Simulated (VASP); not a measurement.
# Na (P6_3/mmc) in VASP: single point with r2SCAN

Aim: the single point of Na with r2SCAN.

All numbers are computed with VASP 6.6.1; they aren't measurements. Logs are shortened: lines on timing, memory, paths and dates and some standing lists are left out, and cuts for length are marked.

## Step 1: The cell of the first run

It takes space group P6_3/mmc (No. 194, hexagonal). Conventional cell: a = 3.687 Å, b = 3.687 Å, c = 6.067 Å, α = 90.00°, β = 90.00°, γ = 120.00°. Na (site symmetry -6m2) has 12 Na at 3.69 to 3.71 Å within 4.8 Å.

## Step 2: Single point, r2SCAN

POSCAR

```
Na
1.0
    3.6866537766      0.0000000000      0.0000000000
   -1.8433268883      3.1927358255      0.0000000000
    0.0000000000      0.0000000000      6.0670235788
Na
2
Direct
    0.3333333333      0.6666666667      0.2500000000
    0.6666666667      0.3333333333      0.7500000000
```

INCAR.step1

```
PREC = Accurate ; ENCUT = 520
ISMEAR = 0 ; SIGMA = 0.1
LREAL = False ; LASPH = True
NELM = 100 ; NBANDS = 14
GGA = PE ; ALGO = Normal
EDIFF = 1E-4 ; LWAVE = True
LCHARG = False
```

INCAR.step2

```
PREC = Accurate ; ENCUT = 520
EDIFF = 1E-6 ; ISMEAR = 0
SIGMA = 0.1 ; LREAL = False
LASPH = True ; NELM = 100
ALGO = Normal ; ISIF = 2
LWAVE = False ; LCHARG = False
METAGGA = R2SCAN ; LMIXTAU = True
NBANDS = 14 ; ISTART = 1
```

KPOINTS

```
Automatic mesh
0
Gamma
  6 6 4
```

Potentials or basis: VASP PAW PBE potentials, release 64 (Na_pv).

Launch:

```
$ cat potpaw_PBE.64/Na_pv/POTCAR > POTCAR
$ cp INCAR.step1 INCAR
$ mpirun -np 1 vasp_std > vasp.out
$ cp INCAR.step2 INCAR
$ mpirun -np 1 vasp_std > vasp.out
```

OUTCAR:

```text
PREC = Accurate
   ENCUT = 520
   EDIFF = 1E-6
   ISMEAR = 0
   LREAL = False
   LASPH = True
   NELM = 100
   ISIF = 2
   METAGGA = R2SCAN
   ISTART = 1

 ion  position               nearest neighbor table
   1  0.333  0.667  0.250-
   2  0.667  0.333  0.750-

  LATTYP: Found a hexagonal cell.
 ALAT       =     3.6866537766
 C/A-ratio  =     1.6456721858

  Lattice vectors:

 A1 = (   3.6866537766,   0.0000000000,   0.0000000000)
 A2 = (  -1.8433268883,   3.1927358255,   0.0000000000)
 A3 = (   0.0000000000,   0.0000000000,   6.0670235788)

Analysis of symmetry for initial positions (statically):
=====================================================================
 Subroutine PRICEL returns:
 Original cell was already a primitive cell.

 Routine SETGRP: Setting up the symmetry group for a
 hexagonal supercell.

 Subroutine GETGRP returns: Found 24 space group operations
 (whereof 12 operations were pure point group operations)
 out of a pool of 24 trial point group operations.

The static configuration has the point symmetry D_3d.
 The point group associated with its full space group is D_6h.

Analysis of symmetry for dynamics (positions and initial velocities):
=====================================================================
 Subroutine PRICEL returns:
 Original cell was already a primitive cell.

 Routine SETGRP: Setting up the symmetry group for a
 hexagonal supercell.

 Subroutine GETGRP returns: Found 24 space group operations
 (whereof 12 operations were pure point group operations)
 out of a pool of 24 trial point group operations.

The dynamic configuration has the point symmetry D_3d.
 The point group associated with its full space group is D_6h.

 Subroutine INISYM returns: Found 24 space group operations
 (whereof 12 operations are pure point group operations),
 and found     1 'primitive' translations

----------------------------------------------------------------------------------------

                                     Primitive cell

  volume of cell :      71.4120

  direct lattice vectors                    reciprocal lattice vectors
     3.686653777  0.000000000  0.000000000     0.271248688  0.156605503  0.000000000
    -1.843326888  3.192735825  0.000000000     0.000000000  0.313211006  0.000000000
     0.000000000  0.000000000  6.067023579     0.000000000  0.000000000  0.164825468

  length of vectors
     3.686653777  3.686653777  6.067023579     0.313211006  0.313211006  0.164825468

  position of ions in fractional coordinates (direct lattice)
     0.333333333  0.666666667  0.250000000
     0.666666667  0.333333333  0.750000000

  ion indices of the primitive-cell ions
   primitive index   ion index
                 1           1
                 2           2

----------------------------------------------------------------------------------------

 KPOINTS: Automatic mesh

Automatic generation of k-mesh.
 Grid dimensions read from file:
 generate k-points for:    6    6    4

 Generating k-lattice:

  Cartesian coordinates                     Fractional coordinates (reciprocal lattice)
     0.045208115  0.026100917  0.000000000     0.166666667  0.000000000  0.000000000
     0.000000000  0.052201834  0.000000000     0.000000000  0.166666667  0.000000000
     0.000000000  0.000000000  0.041206367     0.000000000  0.000000000  0.250000000

  Length of vectors
     0.052201834  0.052201834  0.041206367

  Shift w.r.t. Gamma in fractional coordinates (k-lattice)
     0.000000000  0.000000000  0.000000000

 Subroutine IBZKPT returns following result:
 ===========================================

 Found     21 irreducible k-points:

 Following reciprocal coordinates:
            Coordinates               Weight
  0.000000  0.000000  0.000000      1.000000
  0.166667  0.000000  0.000000      6.000000
  0.333333  0.000000  0.000000      6.000000
  0.500000 -0.000000  0.000000      3.000000
  0.166667  0.166667  0.000000      6.000000
  0.333333  0.166667  0.000000     12.000000
[... 13 lines left out ...]
  0.333333  0.166667  0.500000     12.000000
  0.333333  0.333333  0.500000      2.000000
   k-points           NKPTS =     21   k-points in BZ     NKDIM =     21   number of bands    NBANDS=     14
   number of dos      NEDOS =    301   number of ions     NIONS =      2
   total plane-waves  NPLWV =  37632
   dimension x,y,z NGX =    28 NGY =   28 NGZ =   48
   dimension x,y,z NGXF=    56 NGYF=   56 NGZF=   96
   ions per type =               2
   NGX,Y,Z   is equivalent  to a cutoff of  12.63, 12.63, 13.15 a.u.
   NGXF,Y,Z  is equivalent  to a cutoff of  25.25, 25.25, 26.31 a.u.
 SYSTEM =  unknown system
   PREC   = accura    normal or accurate (medium, high low for compatibility)
   ISTART =      1    job   : 0-new  1-cont  2-samecut
   ICHARG =      0    charge: 1-file 2-atom 10-const
   ISPIN  =      1    spin polarized calculation?
   LNONCOLLINEAR =      F non collinear calculations
   LSORBIT =      F    spin-orbit coupling
   LASPH  =      T    aspherical Exc in radial PAW
   ENCUT  =  520.0 eV  38.22 Ry    6.18 a.u.   6.85  6.85 11.28*2*pi/ulx,y,z
   NELM   =    100;   NELMIN=  2; NELMDL=  0     # of ELM steps
   EDIFF  = 0.1E-05   stopping-criterion for ELM
   LREAL  =      F    real-space projection
   EDIFFG = 0.1E-04   stopping-criterion for IOM
   NSW    =      0    number of steps for IOM
   IBRION =     -1    ionic relax: 0-MD 1-quasi-New 2-CG
   NFREE  =      0    steps in history (QN), initial steepest desc. (CG)
   ISIF   =      2    stress and relaxation
   ISYM   =      2    0-nonsym 1-usesym 2-fastsym
   POTIM  = 0.5000    time-step for ionic-motion
   TEBEG  =    0.0;   TEEND  =   0.0 temperature during run
   PSTRESS=    0.0 pullay stress
   NELECT =      14.0000    total number of electrons
   NUPDOWN=      -1.0000    fix difference up-down
   EMIN   =  10.00;   EMAX   =-10.00  energy-range for DOS
   EFERMI =   0.00;   METHOD = LEGACY
   ISMEAR =     0;   SIGMA  =   0.10  broadening in eV -4-tet -1-fermi 0-gaus
   EFERMI_NEDOS =   21; number of points for ismear=-14 and -15
   IALGO  =     38    algorithm
   IMIX   =      4    mixing-type and parameters
     AMIX     =   0.40;   BMIX     =  1.00
     AMIX_MAG =   1.60;   BMIX_MAG =  1.00
  volume/ion in A,a.u.               =      35.71       240.96
  Fermi-wavevector in a.u.,A,eV,Ry     =   0.951029  1.797185 12.305877  0.904456
  Thomas-Fermi vector in A             =   2.079461
   LORBIT       =      0    0 simple, 1 ext, 2 COOP (PROOUT), +10 PAW based schemes
   METAGGA = R2SCAN    functional components
   LHFCALC =     F    Hartree Fock is set to
   AEXX    =    0.0000 exact exchange contribution
   IVDW    =     0    specifies the selected vdW correction
   LEPSILON=     F    determine dielectric tensor
   LRPA    =     F    only Hartree local field effects (RPA)
 non-spin polarized calculation
 Gauss-broadening in eV      SIGMA  =   0.10
  energy-cutoff  :      520.00
  volume of cell :       71.41
 maximum number of plane-waves:      1941
 NGX is ok and might be reduce to    28
   NGX = 13   NGY = 13   NGZ = 23

 number of electron      13.9999986 magnetization

 Free energy of the ion-electron system (eV)
  ---------------------------------------------------
  ext. energy  EPLUGINS =         0.00000000
  ---------------------------------------------------
  free energy    TOTEN  =        -7.10791013 eV

  energy without entropy =       -7.10580930  energy(sigma->0) =       -7.10685972

 E-fermi :   0.3445     XC(G=0):  -7.0264

 val. band max:        0.2220423619   @ k =   0.3333   0.1667   0.2500
 cond. band min:       0.6370857740   @ k =   0.1667   0.1667   0.2500
 fundamental gap:      0.4150434121
 Fermi energy:         0.3444823703

 k-point     1 :       0.0000    0.0000    0.0000
  band No.  band energies     occupation
      1     -25.5597      2.00000
      2     -25.5238      2.00000
      3     -25.5236      2.00000
      4     -25.5196      2.00000
      5     -25.5185      2.00000
      6     -25.5183      2.00000
      7      -3.1150      2.00000
      8       0.9197      0.00000
      9       1.6187      0.00000
     10      11.3769      0.00000
     11      11.3774      0.00000
     12      11.7933      0.00000
     13      11.9676      0.00000
     14      11.9677      0.00000

 k-point     2 :       0.1667    0.0000    0.0000
  band No.  band energies     occupation
      1     -25.5561      2.00000
      2     -25.5315      2.00000
      3     -25.5264      2.00000
      4     -25.5262      2.00000
      5     -25.5209      2.00000
      6     -25.5198      2.00000
      7      -2.6637      2.00000
      8       1.3249      0.00000
      9       2.0399      0.00000
     10       7.5864      0.00000
     11       9.9047      0.00000
     12       9.9541      0.00000
     13      11.1676      0.00000
     14      12.4753      0.00000

 k-point     3 :       0.3333    0.0000    0.0000
  band No.  band energies     occupation
      1     -25.5477      2.00000
      2     -25.5476      2.00000
      3     -25.5420      2.00000
      4     -25.5308      2.00000
      5     -25.5249      2.00000
      6     -25.5227      2.00000
      7      -1.3340      2.00000
      8       2.5456      0.00000
      9       2.9775      0.00000
     10       4.2574      0.00000
     11       7.4827      0.00000
     12       7.6870      0.00000
     13       8.8436      0.00000
     14      10.5845      0.00000

 k-point     4 :       0.5000   -0.0000    0.0000
  band No.  band energies     occupation
      1     -25.5558      2.00000
      2     -25.5496      2.00000
      3     -25.5416      2.00000
      4     -25.5331      2.00000
      5     -25.5287      2.00000
      6     -25.5242      2.00000
      7       0.6695      0.00000
      8       0.9523      0.00000
      9       4.5197      0.00000
     10       4.6728      0.00000
     11       5.3259      0.00000
     12       5.5127      0.00000
     13       8.4879      0.00000
     14       9.8259      0.00000

 k-point     5 :       0.1667    0.1667    0.0000
  band No.  band energies     occupation
      1     -25.5501      2.00000
      2     -25.5403      2.00000
      3     -25.5395      2.00000
      4     -25.5293      2.00000
      5     -25.5242      2.00000
      6     -25.5236      2.00000
      7      -1.7733      2.00000
      8       2.1380      0.00000
      9       2.8110      0.00000
     10       5.6474      0.00000
     11       6.4213      0.00000
[... 225 lines left out ...]
 k-point    19 :       0.1667    0.1667    0.5000
  band No.  band energies     occupation
      1     -25.5466      2.00000
      2     -25.5466      2.00000
      3     -25.5308      2.00000
      4     -25.5308      2.00000
      5     -25.5262      2.00000
      6     -25.5262      2.00000
      7      -0.6852      2.00000
      8      -0.6852      2.00000
      9       6.3987      0.00000
     10       6.3987      0.00000
     11       6.8804      0.00000
     12       6.8804      0.00000
     13       8.6678      0.00000
     14       8.6678      0.00000

 k-point    20 :       0.3333    0.1667    0.5000
  band No.  band energies     occupation
      1     -25.5540      2.00000
      2     -25.5540      2.00000
      3     -25.5353      2.00000
      4     -25.5353      2.00000
      5     -25.5273      2.00000
      6     -25.5273      2.00000
      7       0.9975      0.00000
      8       0.9975      0.00000
      9       3.5735      0.00000
     10       3.5735      0.00000
     11       6.2032      0.00000
     12       6.2032      0.00000
     13       9.6751      0.00000
     14       9.6751      0.00000

 k-point    21 :       0.3333    0.3333    0.5000
  band No.  band energies     occupation
      1     -25.5509      2.00000
      2     -25.5509      2.00000
      3     -25.5431      2.00000
      4     -25.5431      2.00000
      5     -25.5269      2.00000
      6     -25.5269      2.00000
      7       2.6873      0.00000
      8       2.6873      0.00000
      9       2.8148      0.00000
     10       2.8148      0.00000
     11       4.1507      0.00000
     12       4.1507      0.00000
     13      11.1000      0.00000
     14      11.1000      0.00000

------------------------ aborting loop because EDIFF is reached ----------------------------------------

  FORCE on cell =-STRESS in cart. coord.  units (eV):
  Direction    XX          YY          ZZ          XY          YZ          ZX
  --------------------------------------------------------------------------------------
  -------------------------------------------------------------------------------------
  Total        0.3629496      0.3629496     -0.1253957      0.0000000     -0.0000000      0.0000000
  in kB        8.1430274      8.1430274     -2.8133409      0.0000000     -0.0000000      0.0000000
  external PRESSURE =       4.4909046 kB  Pullay stress =       0.0000000 kB

 VOLUME and BASIS-vectors are now :
 -----------------------------------------------------------------------------
  energy-cutoff  :      520.00
  volume of cell :       71.41
      direct lattice vectors                 reciprocal lattice vectors
     3.686653777  0.000000000  0.000000000     0.271248688  0.156605503  0.000000000
    -1.843326888  3.192735825  0.000000000     0.000000000  0.313211006  0.000000000
     0.000000000  0.000000000  6.067023579     0.000000000  0.000000000  0.164825468

 POSITION                                       TOTAL-FORCE (eV/Angst)
 -----------------------------------------------------------------------------------
     -0.00000      2.12849      1.51676        -0.000000      0.000000     -0.000000
      1.84333      1.06425      4.55027         0.000000     -0.000000      0.000000
 -----------------------------------------------------------------------------------
    total drift:                               -0.000000      0.000000      0.000000

  FREE ENERGIE OF THE ION-ELECTRON SYSTEM (eV)
  ---------------------------------------------------
  free  energy   TOTEN  =        -7.1079101344 eV

  energy  without entropy=       -7.1058093019  energy(sigma->0) =       -7.10685972
```

Run time: 54 s. Hardware: 1 thread of Intel Xeon 6975P-C, shared host; peak memory 0.19 GiB.

Results:

```
Free energy            : -7.1079 eV
Pressure               : 0.4 GPa
Band gap on the k mesh : zero (band 7 reaches 2.69 eV, above the bottom of band 8 at -2.00 eV)
```

Stress tensor (GPa, compression positive):
```
 0.81  0.00  0.00
 0.00  0.81  0.00
 0.00  0.00 -0.28
```

Levels at points of the mesh, in eV from the Fermi level:
```tsv
k point	band 3	band 4	band 5	band 6	band 7	band 8	band 9	band 10	band 11	band 12
(0.00, 0.00, 0.00)	-25.87	-25.86	-25.86	-25.86	-3.46	0.58	1.27	11.03	11.03	11.45
(0.50, 0.00, 0.00)	-25.89	-25.88	-25.87	-25.87	0.33	0.61	4.18	4.33	4.98	5.17
(0.00, 0.00, 0.50)	-25.87	-25.87	-25.87	-25.87	-2.34	-2.34	6.09	6.09	11.61	11.61
(0.50, 0.00, 0.50)	-25.87	-25.87	-25.87	-25.87	1.19	1.19	1.92	1.92	8.37	8.37
```

Caveat: the PAW data sets were made with another functional, which shifts forces and pressure a little.
